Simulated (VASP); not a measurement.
# CsAcSe2 (R-3m) in VASP: a series of runs

CsAcSe2 is run at these levels: PBEsol; tasks: relaxation of shape and atoms at fixed volume, single point.

All numbers are computed with VASP 6.6.1; they aren't measurements. Logs are shortened: lines on timing, memory, paths and dates and some standing lists are left out, and cuts for length are marked.

**1. The cell of the first run**

Symmetry: R-3m, No. 166, trigonal system. The conventional cell has a = 4.627 Å, b = 4.627 Å, c = 25.126 Å, α = 90.00°, β = 90.00°, γ = 120.00°. Cs (site symmetry -3m) has 6 Se at 3.69 Å and 6 Cs at 4.63 Å and 6 Ac at 4.97 Å within 5.0 Å. Ac (site symmetry -3m) has 6 Se at 3.14 Å within 4.1 Å. Se (site symmetry 3m) has 3 Ac at 3.14 Å and 3 Cs at 3.69 Å and 3 Se at 4.24 Å within 4.3 Å.

**2. Relaxation of shape and atoms at fixed volume, PBEsol (38.83 Å³/atom)**

File INCAR:

```
  ALGO = Normal
  EDIFF = 1E-6
  EDIFFG = -0.01
  ENCUT = 600
  GGA = PS
  IBRION = 2
  ISIF = 4
  ISMEAR = 0
  LASPH = T
  LCHARG = F
  LREAL = F
  LWAVE = F
  NELM = 100
  NSW = 60
  PREC = Accurate
  SIGMA = 0.05
```

File KPOINTS:

```
k-points
0
Gamma
  6 6 6
```

File POSCAR:

```
CsAcSe2
1.0
    2.3137383906      1.3358374827      8.3754394085
   -2.3137383906      1.3358374827      8.3754394085
    0.0000000000     -2.6716749653      8.3754394085
Cs Ac Se
1 1 2
Direct
    0.5000000000      0.5000000000      0.5000000000
    0.0000000000      0.0000000000      0.0000000000
    0.2678428461      0.2678428461      0.2678428461
    0.7321571539      0.7321571539      0.7321571539
```

Potentials or basis: VASP PAW PBE potentials, release 64 (Cs_sv, Ac, Se).

Started as:

```
$ cat potpaw_PBE.64/Cs_sv/POTCAR potpaw_PBE.64/Ac/POTCAR potpaw_PBE.64/Se/POTCAR > POTCAR
$ mpirun -np 1 vasp_std > vasp.out
```

OUTCAR:

```text
EDIFF = 1E-6
   EDIFFG = -0.01
   ENCUT = 600
   GGA = PS
   IBRION = 2
   ISIF = 4
   ISMEAR = 0
   LASPH = T
   LREAL = F
   NELM = 100
   NSW = 60
   PREC = Accurate

 ion  position               nearest neighbor table
   1  0.500  0.500  0.500-
   2  0.000  0.000  0.000-   4 3.14   4 3.14   3 3.14   3 3.14   4 3.14   3 3.14
   3  0.268  0.268  0.268-   2 3.14   2 3.14   2 3.14
   4  0.732  0.732  0.732-   2 3.14   2 3.14   2 3.14

  LATTYP: Found a trigonal (rhomboedric) cell.
 ALAT       =     8.7912361136
 COS(alpha) =     0.8614652861

  Lattice vectors:

 A1 = (   2.3137383906,   1.3358374827,   8.3754394085)
 A2 = (  -2.3137383906,   1.3358374827,   8.3754394085)
 A3 = (   0.0000000000,  -2.6716749653,   8.3754394085)

Analysis of symmetry for initial positions (statically):
=====================================================================
 Subroutine PRICEL returns:
 Original cell was already a primitive cell.

 Routine SETGRP: Setting up the symmetry group for a
 trigonal (rhombohedral) supercell.

 Subroutine GETGRP returns: Found 12 space group operations
 (whereof 12 operations were pure point group operations)
 out of a pool of 12 trial point group operations.

The static configuration has the point symmetry D_3d.

Analysis of symmetry for dynamics (positions and initial velocities):
=====================================================================
 Subroutine PRICEL returns:
 Original cell was already a primitive cell.

 Routine SETGRP: Setting up the symmetry group for a
 trigonal (rhombohedral) supercell.

 Subroutine GETGRP returns: Found 12 space group operations
 (whereof 12 operations were pure point group operations)
 out of a pool of 12 trial point group operations.

The dynamic configuration has the point symmetry D_3d.

 Subroutine INISYM returns: Found 12 space group operations
 (whereof 12 operations are pure point group operations),
 and found     1 'primitive' translations

----------------------------------------------------------------------------------------

                                     Primitive cell

  volume of cell :     155.3198

  direct lattice vectors                    reciprocal lattice vectors
     2.313738391  1.335837483  8.375439409     0.216100490  0.124765676  0.039798907
    -2.313738391  1.335837483  8.375439409    -0.216100490  0.124765676  0.039798907
     0.000000000 -2.671674965  8.375439409     0.000000000 -0.249531352  0.039798907

[... 90 lines left out ...]
   NSW    =     60    number of steps for IOM
   IBRION =      2    ionic relax: 0-MD 1-quasi-New 2-CG
   NFREE  =      1    steps in history (QN), initial steepest desc. (CG)
   ISIF   =      4    stress and relaxation
   ISYM   =      2    0-nonsym 1-usesym 2-fastsym
   POTIM  = 0.5000    time-step for ionic-motion
   TEBEG  =    0.0;   TEEND  =   0.0 temperature during run
   PSTRESS=    0.0 pullay stress
   NELECT =      32.0000    total number of electrons
   NUPDOWN=      -1.0000    fix difference up-down
   EMIN   =  10.00;   EMAX   =-10.00  energy-range for DOS
[... 5 lines left out ...]
     AMIX     =   0.40;   BMIX     =  1.00
     AMIX_MAG =   1.60;   BMIX_MAG =  1.00
  volume/ion in A,a.u.               =      38.83       262.04
  Fermi-wavevector in a.u.,A,eV,Ry     =   0.966902  1.827180 12.720087  0.934900
  Thomas-Fermi vector in A             =   2.096743
   LORBIT       =      0    0 simple, 1 ext, 2 COOP (PROOUT), +10 PAW based schemes
   GGA     = PS    functional components
   LHFCALC =     F    Hartree Fock is set to
   AEXX    =    0.0000 exact exchange contribution
   IVDW    =     0    specifies the selected vdW correction
   LEPSILON=     F    determine dielectric tensor
   LRPA    =     F    only Hartree local field effects (RPA)
 conjugate gradient relaxation of ions
 non-spin polarized calculation
 Gauss-broadening in eV      SIGMA  =   0.05
  energy-cutoff  :      600.00
  volume of cell :      155.32
 maximum number of plane-waves:      5204
   NGX = 35   NGY = 35   NGZ = 35

--------------------------------------- Ionic step        1  -------------------------------------------

 number of electron      32.0000001 magnetization

 Free energy of the ion-electron system (eV)
  ---------------------------------------------------
  ext. energy  EPLUGINS =         0.00000000
  ---------------------------------------------------
  free energy    TOTEN  =       -20.24831971 eV

  energy without entropy =      -20.24831971  energy(sigma->0) =      -20.24831971

------------------------ aborting loop because EDIFF is reached ----------------------------------------

  FORCE on cell =-STRESS in cart. coord.  units (eV):
  Direction    XX          YY          ZZ          XY          YZ          ZX
  --------------------------------------------------------------------------------------
  -------------------------------------------------------------------------------------
  Total       -1.2209036     -1.2209036     -1.1114932      0.0000000     -0.0000000      0.0000000
  in kB      -12.5940445    -12.5940445    -11.4654383      0.0000000     -0.0000000      0.0000000
  external PRESSURE =     -12.2178425 kB  Pullay stress =       0.0000000 kB
[... 101 lines left out ...]
--------------------------------------- Ionic step        4  -------------------------------------------

 number of electron      32.0000001 magnetization

 Free energy of the ion-electron system (eV)
  ---------------------------------------------------
  ext. energy  EPLUGINS =         0.00000000
  ---------------------------------------------------
  free energy    TOTEN  =       -20.24963600 eV

  energy without entropy =      -20.24963600  energy(sigma->0) =      -20.24963600

 E-fermi :   1.9748     XC(G=0):  -8.4930

 val. band max:        1.6747745501   @ k =   0.0000   0.0000   0.0000
 cond. band min:       3.9839004128   @ k =   0.5000   0.5000   0.0000
 fundamental gap:      2.3091258627
 Fermi energy:         1.9747795902

 k-point     1 :       0.0000    0.0000    0.0000
  band No.  band energies     occupation
      1     -32.0764      2.00000
      2     -19.0517      2.00000
      3     -12.2160      2.00000
      4     -11.7229      2.00000
      5     -11.7229      2.00000
      6      -9.2569      2.00000
[... 541 lines left out ...]
     19       6.6158      0.00000
     20       6.9183      0.00000

 [... further k-points ...]

------------------------ aborting loop because EDIFF is reached ----------------------------------------

  FORCE on cell =-STRESS in cart. coord.  units (eV):
  Direction    XX          YY          ZZ          XY          YZ          ZX
  --------------------------------------------------------------------------------------
  -------------------------------------------------------------------------------------
  Total       -1.0457724     -1.0457724     -1.0701875     -0.0000000     -0.0000000      0.0000000
  in kB      -10.7875053    -10.7875053    -11.0393557     -0.0000000     -0.0000000      0.0000000
  external PRESSURE =     -10.8714554 kB  Pullay stress =       0.0000000 kB
[... 19 lines left out ...]
  FREE ENERGIE OF THE ION-ELECTRON SYSTEM (eV)
  ---------------------------------------------------
  free  energy   TOTEN  =       -20.2496360044 eV

  energy  without entropy=      -20.2496360044  energy(sigma->0) =      -20.24963600

 reached required accuracy - stopping structural energy minimisation
```

OSZICAR:

```text
N       E                     dE             d eps       ncg     rms          rms(c)
DAV:   1     0.325314935356E+03    0.32531E+03   -0.12910E+04  1280   0.151E+03
DAV:   2     0.206183803143E+02   -0.30470E+03   -0.29981E+03  1840   0.321E+02
DAV:   3    -0.189876597289E+02   -0.39606E+02   -0.38823E+02  1800   0.117E+02
DAV:   4    -0.210861539551E+02   -0.20985E+01   -0.20930E+01  2180   0.313E+01
[... 27 lines left out ...]
       N       E                     dE             d eps       ncg     rms          rms(c)
DAV:   1    -0.202496878775E+02   -0.86179E-04   -0.55231E-03  1524   0.465E-01    0.380E-02
DAV:   2    -0.202496505904E+02    0.37287E-04   -0.13212E-04  1724   0.768E-02    0.205E-02
DAV:   3    -0.202496362670E+02    0.14323E-04   -0.33869E-05  1892   0.408E-02    0.668E-03
DAV:   4    -0.202496360044E+02    0.26263E-06   -0.21249E-06  1104   0.107E-02
   4 F= -.20249636E+02 E0= -.20249636E+02  d E =-.342306E-04
```

Run time: 8.8 min. Hardware: 1 thread of Intel Xeon 6975P-C (Granite Rapids), shared host; peak memory 0.88 GiB.

What came out:

| Quantity | Value |
| --- | --- |
| Free energy | -20.2496 eV |
| Energy gained by relaxing | 0.3 meV/atom |
| Ionic steps | 4 |
| Pressure after relaxing | -1.1 GPa |
| Band gap on the k mesh | 2.31 eV (least direct gap 2.49 eV) |

Forces on the atoms (eV/Å):
```
Cs   0.000  0.000  0.000
Ac   0.000  0.000  0.000
Se   0.000  0.000  0.002
Se   0.000  0.000 -0.002
```

The path:
```csv
step,energy change (eV),largest force (eV/Å),pressure (GPa),volume (Å³)
1,0.0000,0.0798,-1.22,155.32
2,-0.0006,0.0596,-1.19,155.32
3,-0.0013,0.0064,-1.09,155.32
4,-0.0013,0.0024,-1.09,155.32
```

Final structure:
```cif
data_structure
_symmetry_space_group_name_H-M 'P 1'
_symmetry_Int_Tables_number 1
_cell_length_a 8.8103
_cell_length_b 8.8103
_cell_length_c 8.8103
_cell_angle_alpha 30.412
_cell_angle_beta 30.412
_cell_angle_gamma 30.412
_cell_volume 155.32
loop_
_atom_site_label
_atom_site_type_symbol
_atom_site_fract_x
_atom_site_fract_y
_atom_site_fract_z
_atom_site_occupancy
Cs1 Cs 0.50000 0.50000 0.50000 1
Ac1 Ac 0.00000 0.00000 0.00000 1
Se1 Se 0.26843 0.26843 0.26843 1
Se2 Se 0.73157 0.73157 0.73157 1
```

Caveat: the PAW data sets were made with another functional, which shifts forces and pressure a little; spin-orbit coupling is left out, which moves the levels of the heavy elements. A k mesh can miss the band edges.

**3. Single point, PBEsol**

This run uses another cell than the first one, of 47.67 Å³/atom.

File INCAR:

```
ALGO = Normal ; EDIFF = 1E-7
ENCUT = 520 ; GGA = PS
ISIF = 2 ; ISMEAR = 0
LASPH = T ; LCHARG = T
LELF = T ; LREAL = F
LVHAR = T ; LWAVE = F
NBANDS = 24 ; NELM = 100
PREC = Accurate ; SIGMA = 0.05
```

File KPOINTS:

```
k-points
0
Gamma
  4 4 4
```

File POSCAR:

```
CsAcSe2
1.0
    2.4750748521      1.4289851321      8.9854661964
   -2.4750748521      1.4289851321      8.9854661964
    0.0000000000     -2.8579702642      8.9854661964
Cs Ac Se
1 1 2
Direct
    0.5000000000      0.5000000000      0.5000000000
    0.0000000000      0.0000000000      0.0000000000
    0.2667000000      0.2667000000      0.2667000000
    0.7333000000      0.7333000000      0.7333000000
```

Potentials or basis: VASP PAW PBE potentials, release 64 (Cs_sv, Ac, Se).

Started as:

```
$ cat potpaw_PBE.64/Cs_sv/POTCAR potpaw_PBE.64/Ac/POTCAR potpaw_PBE.64/Se/POTCAR > POTCAR
$ mpirun -np 1 vasp_std > vasp.out
```

Wall time 3.1 min (1 thread of AMD EPYC 9R45 (Zen 5), shared host); peak memory 0.69 GiB.

The run converged. Its results:

```
Free energy            : -19.3545 eV
Pressure               : -5.6 GPa
Largest force          : 0.817 eV/Å
Band gap on the k mesh : 2.09 eV
```

Forces on the atoms (eV/Å):
```
Cs   0.000  0.000  0.000
Ac   0.000  0.000  0.000
Se   0.000  0.000  0.817
Se   0.000  0.000 -0.817
```

Stress tensor (GPa, compression positive):
```
-5.75  0.00  0.00
 0.00 -5.75  0.00
 0.00  0.00 -5.32
```

Levels at points of the mesh, in eV from the valence-band top:
```
           k point  band 13  band 14  band 15  band 16  band 17  band 18  band 19  band 20
(0.00, 0.00, 0.00)    -0.89    -0.09     0.00     0.00     2.09     3.34     3.35     3.35
(0.50, 0.00, 0.00)    -0.72    -0.61    -0.47    -0.32     2.65     3.73     4.40     4.58
(0.50, 0.50, 0.00)    -0.76    -0.71    -0.24    -0.23     2.35     4.01     4.45     4.54
(0.50, 0.50, 0.50)    -0.85    -0.55    -0.07    -0.07     2.80     3.41     3.41     3.52
```

Caveat: the cell stands under tension; the PAW data sets were made with another functional, which shifts forces and pressure a little; spin-orbit coupling is left out, which moves the levels of the heavy elements. A k mesh can miss the band edges.
